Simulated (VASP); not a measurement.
KPrBr4: relaxation of shape and atoms at fixed volume with PBE

KPrBr4:

```
CELL_PARAMETERS angstrom
5.01813 0.00000 0.00000
0.00000 5.01813 0.00000
0.00000 0.00000 7.55357
ATOMIC_POSITIONS crystal
K 0.50000 0.50000 0.50000
Pr 0.00000 0.00000 0.00000
Br 0.50000 0.00000 0.77225
Br 0.00000 0.50000 0.22775
Br 0.50000 0.00000 0.22775
Br 0.00000 0.50000 0.77225
```

* Program: VASP 6.6.1
* Task: relaxation of shape and atoms at fixed volume
* Functional: PBE
* Potentials or basis: VASP PAW PBE potentials, release 64 (K_sv, Pr_3, Br), 4f in core
* Cutoff: 500 eV
* k mesh: 6 × 6 × 4
* Occupations: gaussian, width 0.02 eV
* Spin: no spin polarisation
* Dipole correction: no
* Further INCAR settings: ALGO = Normal; EDIFF = 1e-07; IBRION = 2; EDIFFG = -0.01; NSW = 50; ISIF = 4

The energy gained by relaxing is 0.6 meV/atom and the ionic steps are 5. The pressure after relaxing is 2.6 GPa. The band gap on the k mesh is 2.64 eV (least direct gap 2.98 eV).

Step by step:
```
step  energy change (eV)  largest force (eV/Å)  pressure (GPa)  volume (Å³)
   1              0.0000                0.0841            2.87       190.21
   2             -0.0014                0.0642            2.82       190.21
   3             -0.0036                0.0044            2.68       190.21
   4             -0.0037                0.0093            2.65       190.21
   5             -0.0038                0.0003            2.65       190.21
```

Final structure:
```cif
data_structure
_symmetry_space_group_name_H-M 'P 1'
_symmetry_Int_Tables_number 1
_cell_length_a 5.0343
_cell_length_b 5.0343
_cell_length_c 7.5052
_cell_angle_alpha 90.000
_cell_angle_beta 90.000
_cell_angle_gamma 90.000
_cell_volume 190.21
loop_
_atom_site_label
_atom_site_type_symbol
_atom_site_fract_x
_atom_site_fract_y
_atom_site_fract_z
_atom_site_occupancy
K1 K 0.50000 0.50000 0.50000 1
Pr1 Pr 0.00000 0.00000 0.00000 1
Br1 Br 0.50000 0.00000 0.76976 1
Br2 Br 0.00000 0.50000 0.23024 1
Br3 Br 0.50000 0.00000 0.23024 1
Br4 Br 0.00000 0.50000 0.76976 1
```

Levels at points of the mesh, in eV from the valence-band top:
```tsv
k point	band 21	band 22	band 23	band 24	band 25	band 26	band 27	band 28
(0.00, 0.00, 0.00)	-0.75	-0.72	-0.72	-0.50	2.64	2.88	4.26	4.83
(0.50, 0.00, 0.00)	-1.56	-1.56	-1.02	-0.81	2.80	3.50	4.29	4.43
(0.50, 0.50, 0.00)	-1.15	-0.59	-0.30	0.00	2.98	3.11	3.95	3.95
(0.00, 0.00, 0.50)	-0.73	-0.73	-0.68	-0.68	2.79	2.89	5.14	5.14
(0.50, 0.00, 0.50)	-1.79	-1.73	-1.44	-1.33	2.88	3.46	4.12	5.05
(0.50, 0.50, 0.50)	-1.48	-0.63	-0.20	-0.11	3.11	3.39	3.82	3.82
```

Wall time 7.9 min on 1 thread of Intel Xeon 8259CL, on a shared host, peak memory 0.4 GiB.

Caveat: spin-orbit coupling is left out, which moves the levels of the heavy elements; the 4f electrons are frozen in the core, so they carry no moment and show no levels. A k mesh can miss the band edges.
